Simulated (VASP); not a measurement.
# H4CN2O (P-42_1m) in VASP: a series of runs

The runs below take H4CN2O through single point, with r2SCAN.

Everything below comes from runs of VASP 6.6.1. Logs are shortened: lines on timing, memory, paths and dates and some standing lists are left out, and cuts for length are marked.

### Step 1. The cell of the first run

It takes space group P-42_1m (No. 113, tetragonal). Conventional cell: a = 5.577 Å, b = 5.577 Å, c = 4.671 Å, α = 90.00°, β = 90.00°, γ = 90.00°. H (site symmetry m) has 1 N at 1.01 Å within 1.4 Å. H (site symmetry m) has 1 N at 1.01 Å within 1.4 Å. Within 1.7 Å of C (site symmetry 2mm) lie 1 O at 1.26 Å and 2 N at 1.34 Å. N (site symmetry m) has 2 H at 1.01 Å and 1 C at 1.34 Å within 1.4 Å. Within 1.7 Å of O (site symmetry 2mm) lie 1 C at 1.26 Å.

### Step 2. Single point, r2SCAN

POSCAR reads:

```
H4CN2O
1.0
    5.5765592056      0.0000000000      0.0000000000
    0.0000000000      5.5765592056      0.0000000000
    0.0000000000      0.0000000000      4.6710345873
H C N O
8 2 4 2
Direct
    0.2577016815      0.7577016815      0.2811983060
    0.7577016815      0.7422983185      0.7188016940
    0.7422983185      0.2422983185      0.2811983060
    0.2422983185      0.2577016815      0.7188016940
    0.1435360233      0.6435360233      0.9598562271
    0.6435360233      0.8564639767      0.0401437729
    0.8564639767      0.3564639767      0.9598562271
    0.3564639767      0.1435360233      0.0401437729
    0.0000000000      0.5000000000      0.3260573471
    0.5000000000      0.0000000000      0.6739426529
    0.1454359471      0.6454359471      0.1763180501
    0.6454359471      0.8545640529      0.8236819499
    0.8545640529      0.3545640529      0.1763180501
    0.3545640529      0.1454359471      0.8236819499
    0.0000000000      0.5000000000      0.5962003615
    0.5000000000      0.0000000000      0.4037996385
```

INCAR.step1 reads:

```
SYSTEM = H4CN2O
PREC = Accurate ; ENCUT = 520
ISMEAR = -1 ; SIGMA = 0.02
LREAL = Auto ; LASPH = .TRUE.
NELM = 100 ; NBANDS = 38
GGA = PE ; ALGO = Normal
EDIFF = 1E-4 ; LWAVE = .TRUE.
LCHARG = .FALSE.
```

INCAR.step2 reads:

```
SYSTEM = H4CN2O
PREC = Accurate ; ENCUT = 520
EDIFF = 1E-6 ; ISMEAR = -1
SIGMA = 0.02 ; LREAL = Auto
LASPH = .TRUE. ; NELM = 100
ALGO = Normal ; ISIF = 2
LWAVE = .FALSE. ; LCHARG = .FALSE.
METAGGA = R2SCAN ; LMIXTAU = .TRUE.
NBANDS = 38 ; ISTART = 1
```

KPOINTS reads:

```
Automatic mesh
0
G
  4 4 6
  0 0 0
```

Potentials or basis: VASP PAW PBE potentials, release 64 (H, C, N, O).

The run is started by

```console
$ cat potpaw_PBE.64/H/POTCAR potpaw_PBE.64/C/POTCAR potpaw_PBE.64/N/POTCAR potpaw_PBE.64/O/POTCAR > POTCAR
$ cp INCAR.step1 INCAR
$ mpirun -np 1 vasp_std > vasp.out
$ cp INCAR.step2 INCAR
$ mpirun -np 1 vasp_std > vasp.out
```

OUTCAR:

```text
SYSTEM = H4CN2O
   PREC = Accurate
   ENCUT = 520
   EDIFF = 1E-6
   ISMEAR = -1
   LREAL = Auto
   LASPH = .TRUE.
   NELM = 100
   ISIF = 2
   METAGGA = R2SCAN
   ISTART = 1

 ion  position               nearest neighbor table
   1  0.258  0.758  0.281-  11 1.01
   2  0.758  0.742  0.719-  12 1.01
   3  0.742  0.242  0.281-  13 1.01
   4  0.242  0.258  0.719-  14 1.01
   5  0.144  0.644  0.960-  11 1.01
   6  0.644  0.856  0.040-  12 1.01
   7  0.856  0.356  0.960-  13 1.01
   8  0.356  0.144  0.040-  14 1.01
   9  0.000  0.500  0.326-  15 1.26  13 1.34  11 1.34
  10  0.500  0.000  0.674-  16 1.26  14 1.34  12 1.34
  11  0.145  0.645  0.176-   5 1.01   1 1.01   9 1.34
  12  0.645  0.855  0.824-   6 1.01   2 1.01  10 1.34
  13  0.855  0.355  0.176-   7 1.01   3 1.01   9 1.34
  14  0.355  0.145  0.824-   8 1.01   4 1.01  10 1.34
  15  0.000  0.500  0.596-   9 1.26
  16  0.500  0.000  0.404-  10 1.26

  LATTYP: Found a simple tetragonal cell.
 ALAT       =     5.5765592056
 C/A-ratio  =     0.8376194738

  Lattice vectors:

 A1 = (   5.5765592056,   0.0000000000,   0.0000000000)
 A2 = (   0.0000000000,   5.5765592056,   0.0000000000)
 A3 = (   0.0000000000,   0.0000000000,   4.6710345873)

Analysis of symmetry for initial positions (statically):
=====================================================================
 Subroutine PRICEL returns:
 Original cell was already a primitive cell.

 Routine SETGRP: Setting up the symmetry group for a
 simple tetragonal supercell.

 Subroutine GETGRP returns: Found  8 space group operations
 (whereof  4 operations were pure point group operations)
 out of a pool of 16 trial point group operations.

The static configuration has the point symmetry S_4 .
 The point group associated with its full space group is D_2d.

Analysis of symmetry for dynamics (positions and initial velocities):
=====================================================================
 Subroutine PRICEL returns:
 Original cell was already a primitive cell.

 Routine SETGRP: Setting up the symmetry group for a
 simple tetragonal supercell.

 Subroutine GETGRP returns: Found  8 space group operations
 (whereof  4 operations were pure point group operations)
 out of a pool of 16 trial point group operations.

The dynamic configuration has the point symmetry S_4 .
 The point group associated with its full space group is D_2d.
[... 123 lines left out ...]
   LASPH  =      T    aspherical Exc in radial PAW
   ENCUT  =  520.0 eV  38.22 Ry    6.18 a.u.  10.37 10.37  8.69*2*pi/ulx,y,z
   NELM   =    100;   NELMIN=  2; NELMDL=  0     # of ELM steps
   EDIFF  = 0.1E-05   stopping-criterion for ELM
   LREAL  =      T    real-space projection
   EDIFFG = 0.1E-04   stopping-criterion for IOM
   NSW    =      0    number of steps for IOM
[... 5 lines left out ...]
   TEBEG  =    0.0;   TEEND  =   0.0 temperature during run
   PSTRESS=    0.0 pullay stress
   NELECT =      48.0000    total number of electrons
   NUPDOWN=      -1.0000    fix difference up-down
   EMIN   =  10.00;   EMAX   =-10.00  energy-range for DOS
   EFERMI =   0.00;   METHOD = LEGACY
   ISMEAR =    -1;   SIGMA  =   0.02  broadening in eV -4-tet -1-fermi 0-gaus
   EFERMI_NEDOS =   21; number of points for ismear=-14 and -15
   IALGO  =     38    algorithm
   IMIX   =      4    mixing-type and parameters
     AMIX     =   0.40;   BMIX     =  1.00
     AMIX_MAG =   1.60;   BMIX_MAG =  1.00
  volume/ion in A,a.u.               =       9.08        61.27
  Fermi-wavevector in a.u.,A,eV,Ry     =   1.131810  2.138810 17.428965  1.280993
  Thomas-Fermi vector in A             =   2.268509
   LORBIT       =      0    0 simple, 1 ext, 2 COOP (PROOUT), +10 PAW based schemes
   METAGGA = R2SCAN    functional components
   LHFCALC =     F    Hartree Fock is set to
   AEXX    =    0.0000 exact exchange contribution
   IVDW    =     0    specifies the selected vdW correction
   LEPSILON=     F    determine dielectric tensor
   LRPA    =     F    only Hartree local field effects (RPA)
 non-spin polarized calculation
  energy-cutoff  :      520.00
  volume of cell :      145.26
 maximum number of plane-waves:      3949
 NGX is ok and might be reduce to    42
   NGX = 21   NGY = 21   NGZ = 17

 number of electron      47.9999990 magnetization

 Free energy of the ion-electron system (eV)
  ---------------------------------------------------
  ext. energy  EPLUGINS =         0.00000000
  ---------------------------------------------------
  free energy    TOTEN  =      -104.81671820 eV

  energy without entropy =     -104.81671820  energy(sigma->0) =     -104.81671820

 E-fermi :  -1.0628     XC(G=0):  -8.4543

 val. band max:       -1.5282641925   @ k =   0.0000   0.0000   0.0000
 cond. band min:       4.0559898054   @ k =   0.0000   0.0000   0.0000
 fundamental gap:      5.5842539979
 Fermi energy:        -1.0628274866

 k-point     1 :       0.0000    0.0000    0.0000
  band No.  band energies     occupation
      1     -23.1705      2.00000
      2     -22.9856      2.00000
      3     -19.4397      2.00000
      4     -19.4042      2.00000
      5     -18.2961      2.00000
      6     -18.2961      2.00000
[... 925 lines left out ...]
     35      10.9010      0.00000
     36      10.9010      0.00000
 [bands above 36 left out]

------------------------ aborting loop because EDIFF is reached ----------------------------------------

  FORCE on cell =-STRESS in cart. coord.  units (eV):
  Direction    XX          YY          ZZ          XY          YZ          ZX
  --------------------------------------------------------------------------------------
  -------------------------------------------------------------------------------------
  Total       -0.0242369     -0.0242369      1.2514214      0.0000000      0.0000000      0.0000000
  in kB       -0.2673261     -0.2673261     13.8028400      0.0000000      0.0000000      0.0000000
  external PRESSURE =       4.4227292 kB  Pullay stress =       0.0000000 kB

 VOLUME and BASIS-vectors are now :
 -----------------------------------------------------------------------------
  energy-cutoff  :      520.00
  volume of cell :      145.26
      direct lattice vectors                 reciprocal lattice vectors
     5.576559206  0.000000000  0.000000000     0.179322045  0.000000000  0.000000000
     0.000000000  5.576559206  0.000000000     0.000000000  0.179322045  0.000000000
     0.000000000  0.000000000  4.671034587     0.000000000  0.000000000  0.214085334

 POSITION                                       TOTAL-FORCE (eV/Angst)
 -----------------------------------------------------------------------------------
      1.43709      4.22537      1.31349         0.038956      0.038956      0.017987
      4.22537      4.13947      3.35755         0.038956     -0.038956     -0.017987
      4.13947      1.35119      1.31349        -0.038956     -0.038956      0.017987
      1.35119      1.43709      3.35755        -0.038956      0.038956     -0.017987
      0.80044      3.58872      4.48352        -0.004869     -0.004869     -0.060625
      3.58872      4.77612      0.18751        -0.004869      0.004869      0.060625
[... 8 lines left out ...]
      0.00000      2.78828      2.78487        -0.000000      0.000000      0.463991
      2.78828      0.00000      1.88616        -0.000000      0.000000     -0.463991
 -----------------------------------------------------------------------------------
    total drift:                                0.000000      0.000000      0.000000

  FREE ENERGIE OF THE ION-ELECTRON SYSTEM (eV)
  ---------------------------------------------------
  free  energy   TOTEN  =      -104.8167181993 eV

  energy  without entropy=     -104.8167181993  energy(sigma->0) =     -104.81671820
```

OUTCAR.step1:

```text
SYSTEM = H4CN2O
   PREC = Accurate
   ENCUT = 520
   ISMEAR = -1
   LREAL = Auto
   LASPH = .TRUE.
   NELM = 100
[... 1204 lines left out ...]
      3.58872      4.77612      0.18751         0.008860     -0.008860      0.314308
[... 8 lines left out ...]
      0.00000      2.78828      2.78487         0.000000      0.000000      0.952588
      2.78828      0.00000      1.88616         0.000000      0.000000     -0.952588
 -----------------------------------------------------------------------------------
    total drift:                                0.000000      0.000000      0.000000

  FREE ENERGIE OF THE ION-ELECTRON SYSTEM (eV)
  ---------------------------------------------------
  free  energy   TOTEN  =       -97.3351570412 eV

  energy  without entropy=      -97.3351570412  energy(sigma->0) =      -97.33515704
```

OSZICAR.step1:

```text
N       E                     dE             d eps       ncg     rms          rms(c)
DAV:   1     0.250901050927E+03    0.25090E+03   -0.23688E+04  1824   0.114E+03
DAV:   2    -0.838989539438E+02   -0.33480E+03   -0.31980E+03  2408   0.272E+02
DAV:   3    -0.105905112376E+03   -0.22006E+02   -0.21871E+02  2282   0.731E+01
DAV:   4    -0.106184881272E+03   -0.27977E+00   -0.27936E+00  2306   0.937E+00
DAV:   5    -0.106190281852E+03   -0.54006E-02   -0.53992E-02  2306   0.120E+00    0.189E+01
DAV:   6    -0.978687113472E+02    0.83216E+01   -0.20088E+01  2148   0.221E+01    0.832E+00
DAV:   7    -0.974259514985E+02    0.44276E+00   -0.15350E+00  2228   0.625E+00    0.513E+00
DAV:   8    -0.973339023186E+02    0.92049E-01   -0.33936E-01  2284   0.283E+00    0.103E+00
DAV:   9    -0.973320303642E+02    0.18720E-02   -0.25466E-02  2216   0.956E-01    0.326E-01
DAV:  10    -0.973344293076E+02   -0.23989E-02   -0.56949E-03  2052   0.422E-01    0.110E-01
DAV:  11    -0.973349711784E+02   -0.54187E-03   -0.44790E-04  2016   0.133E-01    0.440E-02
DAV:  12    -0.973351410331E+02   -0.16985E-03   -0.17583E-04  1584   0.832E-02    0.134E-02
DAV:  13    -0.973351570412E+02   -0.16008E-04   -0.27284E-05  1570   0.324E-02
   1 F= -.97335157E+02 E0= -.97335157E+02  d E =-.390536E-10
```

It took 4.3 min on 1 thread of Intel Xeon 6975P-C (Granite Rapids), shared host; peak memory 0.3 GiB.

Results:

| Quantity | Value |
| --- | --- |
| Free energy | -104.8167 eV |
| Pressure | 0.4 GPa |
| Largest force | 0.464 eV/Å |
| Band gap on the k mesh | 5.58 eV |

Forces in eV/Å, atoms in the order of the input:
```
H    0.039  0.039  0.018
H    0.039 -0.039 -0.018
H   -0.039 -0.039  0.018
H   -0.039  0.039 -0.018
H   -0.005 -0.005 -0.061
H   -0.005  0.005  0.061
H    0.005  0.005 -0.061
H    0.005 -0.005  0.061
C    0.000  0.000 -0.347
C    0.000  0.000  0.347
N    0.041  0.041 -0.017
N    0.041 -0.041  0.017
N   -0.041 -0.041 -0.017
N   -0.041  0.041  0.017
O    0.000  0.000  0.464
O    0.000  0.000 -0.464
```

Stress tensor (GPa, compression positive):
```
-0.03  0.00  0.00
 0.00 -0.03  0.00
 0.00  0.00  1.38
```

Caveat: the PAW data sets were made with another functional, which shifts forces and pressure a little. A k mesh can miss the band edges.

### Step 3. Single point, r2SCAN

POSCAR reads:

```
H4CN2O
1.0
    5.5765592100      0.0000000000      0.0000000000
    0.0000000000      5.5765592100      0.0000000000
    0.0000000000      0.0000000000      4.6710345900
H C N O
8 2 4 2
Direct
    0.2577016800      0.7577016800      0.2811983100
    0.7577016800      0.7422983200      0.7188016900
    0.7422983200      0.2422983200      0.2811983100
    0.2422983200      0.2577016800      0.7188016900
    0.1435360200      0.6435360200      0.9598562300
    0.6435360200      0.8564639800      0.0401437700
    0.8564639800      0.3564639800      0.9598562300
    0.3564639800      0.1435360200      0.0401437700
    0.0000000000      0.5000000000      0.3260573500
    0.5000000000      0.0000000000      0.6739426500
    0.1454359500      0.6454359500      0.1763180500
    0.6454359500      0.8545640500      0.8236819500
    0.8545640500      0.3545640500      0.1763180500
    0.3545640500      0.1454359500      0.8236819500
    0.0000000000      0.5000000000      0.5962003600
    0.5000000000      0.0000000000      0.4037996400
```

INCAR.step1 reads:

```
PREC = Accurate
ENCUT = 520
ISMEAR = -1
SIGMA = 0.02
LREAL = Auto
LASPH = True
NELM = 100
NBANDS = 38
GGA = PE
ALGO = Normal
EDIFF = 1E-4
LWAVE = True
LCHARG = False
```

INCAR.step2 reads:

```
PREC = Accurate
ENCUT = 520
EDIFF = 1E-6
ISMEAR = -1
SIGMA = 0.02
LREAL = Auto
LASPH = True
NELM = 100
ALGO = Normal
ISIF = 2
LWAVE = False
LCHARG = False
METAGGA = R2SCAN
LMIXTAU = True
NBANDS = 38
ISTART = 1
```

KPOINTS reads:

```
Automatic mesh
0
Gamma
  6 6 6
```

Potentials or basis: VASP PAW PBE potentials, release 64 (H, C, N, O).

The run is started by

```console
$ cat potpaw_PBE.64/H/POTCAR potpaw_PBE.64/C/POTCAR potpaw_PBE.64/N/POTCAR potpaw_PBE.64/O/POTCAR > POTCAR
$ cp INCAR.step1 INCAR
$ mpirun -np 1 vasp_std > vasp.out
$ cp INCAR.step2 INCAR
$ mpirun -np 1 vasp_std > vasp.out
```

It took 7.6 min on 1 thread of Intel Xeon 6975P-C (Granite Rapids), shared host; peak memory 0.34 GiB.

Results (log left out):

| Quantity | Value |
| --- | --- |
| Free energy | -104.8165 eV |
| Pressure | 0.4 GPa |
| Largest force | 0.464 eV/Å |
| Band gap on the k mesh | 5.58 eV |

Forces in eV/Å, atoms in the order of the input:
```
H    0.039  0.039  0.018
H    0.039 -0.039 -0.018
H   -0.039 -0.039  0.018
H   -0.039  0.039 -0.018
H   -0.005 -0.005 -0.061
H   -0.005  0.005  0.061
H    0.005  0.005 -0.061
H    0.005 -0.005  0.061
C    0.000  0.000 -0.347
C    0.000  0.000  0.347
N    0.041  0.041 -0.017
N    0.041 -0.041  0.017
N   -0.041 -0.041 -0.017
N   -0.041  0.041  0.017
O    0.000  0.000  0.464
O    0.000  0.000 -0.464
```

Stress tensor (GPa, compression positive):
```
-0.03  0.00  0.00
 0.00 -0.03  0.00
 0.00  0.00  1.38
```

Levels at points of the mesh, in eV from the valence-band top:
| k point | band 21 | band 22 | band 23 | band 24 | band 25 | band 26 | band 27 | band 28 |
| --- | --- | --- | --- | --- | --- | --- | --- | --- |
| (0.00, 0.00, 0.00) | -1.09 | -0.64 | -0.64 | 0.00 | 5.58 | 6.52 | 6.52 | 8.58 |
| (0.50, 0.00, 0.00) | -0.76 | -0.76 | -0.33 | -0.33 | 6.24 | 6.24 | 7.26 | 7.26 |
| (0.50, 0.50, 0.00) | -0.69 | -0.69 | -0.26 | -0.26 | 6.12 | 6.12 | 7.71 | 7.71 |
| (0.00, 0.00, 0.50) | -0.88 | -0.46 | -0.46 | -0.20 | 6.85 | 6.91 | 6.91 | 7.88 |
| (0.50, 0.00, 0.50) | -0.57 | -0.57 | -0.29 | -0.29 | 6.77 | 6.77 | 7.90 | 7.90 |
| (0.50, 0.50, 0.50) | -0.51 | -0.51 | -0.24 | -0.24 | 6.72 | 6.72 | 8.69 | 8.69 |

Caveat: the PAW data sets were made with another functional, which shifts forces and pressure a little. r2SCAN opens gaps a little over a GGA but as a rule still falls short of measured ones.
